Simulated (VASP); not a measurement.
Here is a VASP 6.6.1 calculation.

INCAR

```
PREC = Accurate
ENCUT = 520
EDIFF = 1E-6
ISMEAR = 0
SIGMA = 0.1
LREAL = Auto
LASPH = T
NELM = 60
ALGO = Normal
ISIF = 2
LWAVE = F
LCHARG = F
LDIPOL = T
IDIPOL = 3
DIPOL = 0.5 0.5 0.500
GGA = PE
IVDW = 12
IBRION = 2
NSW = 90
EDIFFG = -0.03
LUSENCCL = F
```

The input KPOINTS:

```
Automatic mesh
0
Gamma
  3 3 1
```

File POSCAR:

```
Al
1.0
    8.4486369609      0.0000000000      0.0000000000
    0.0000000000      8.4486369609      0.0000000000
    0.0000000000      0.0000000000     21.9740884869
Al
36
Selective dynamics
Direct
    0.1666666667      0.1666666667      0.3640651581  F F F
    0.1666666667      0.5000000000      0.3640651581  F F F
    0.1666666667      0.8333333333      0.3640651581  F F F
    0.5000000000      0.1666666667      0.3640651581  F F F
    0.5000000000      0.5000000000      0.3640651581  F F F
    0.5000000000      0.8333333333      0.3640651581  F F F
    0.8333333333      0.1666666667      0.3640651581  F F F
    0.8333333333      0.5000000000      0.3640651581  F F F
    0.8333333333      0.8333333333      0.3640651581  F F F
    0.3333333333      0.3333333333      0.4546883860  F F F
    0.3333333333      0.6666666667      0.4546883860  F F F
    0.3333333333      0.0000000000      0.4546883860  F F F
    0.6666666667      0.3333333333      0.4546883860  F F F
    0.6666666667      0.6666666667      0.4546883860  F F F
    0.6666666667      0.0000000000      0.4546883860  F F F
    0.0000000000      0.3333333333      0.4546883860  F F F
    0.0000000000      0.6666666667      0.4546883860  F F F
    0.0000000000      0.0000000000      0.4546883860  F F F
    0.5000000000      0.5000000000      0.5453116140  T T T
    0.5000000000      0.8333333333      0.5453116140  T T T
    0.5000000000      0.1666666667      0.5453116140  T T T
    0.8333333333      0.5000000000      0.5453116140  T T T
    0.8333333333      0.8333333333      0.5453116140  T T T
    0.8333333333      0.1666666667      0.5453116140  T T T
    0.1666666667      0.5000000000      0.5453116140  T T T
    0.1666666667      0.8333333333      0.5453116140  T T T
    0.1666666667      0.1666666667      0.5453116140  T T T
    0.6666666667      0.6666666667      0.6359348419  T T T
    0.6666666667      0.0000000000      0.6359348419  T T T
    0.6666666667      0.3333333333      0.6359348419  T T T
    0.0000000000      0.6666666667      0.6359348419  T T T
    0.0000000000      0.0000000000      0.6359348419  T T T
    0.0000000000      0.3333333333      0.6359348419  T T T
    0.3333333333      0.6666666667      0.6359348419  T T T
    0.3333333333      0.0000000000      0.6359348419  T T T
    0.3333333333      0.3333333333      0.6359348419  T T T
```

Potentials or basis: VASP PAW PBE potentials, release 64 (Al).

Command:

```bash
$ cat potpaw_PBE.64/Al/POTCAR > POTCAR
$ mpirun -np 1 vasp_std > vasp.out
```

(1) Predict the energy gained by relaxing.

(2) What does it give for the band gap on the k mesh?

Results:

(1) 15.5 meV/atom.

(2) zero (bands 54 and 55 overlap by 0.37 eV).

Time and hardware: the PBE+D3(BJ) relaxation behind this (36 atoms in its input) took 17 min of wall time on one NVIDIA H100 GPU, with one MPI rank of AMD EPYC 7R13 (Zen 3). The host and GPU were shared with other jobs.
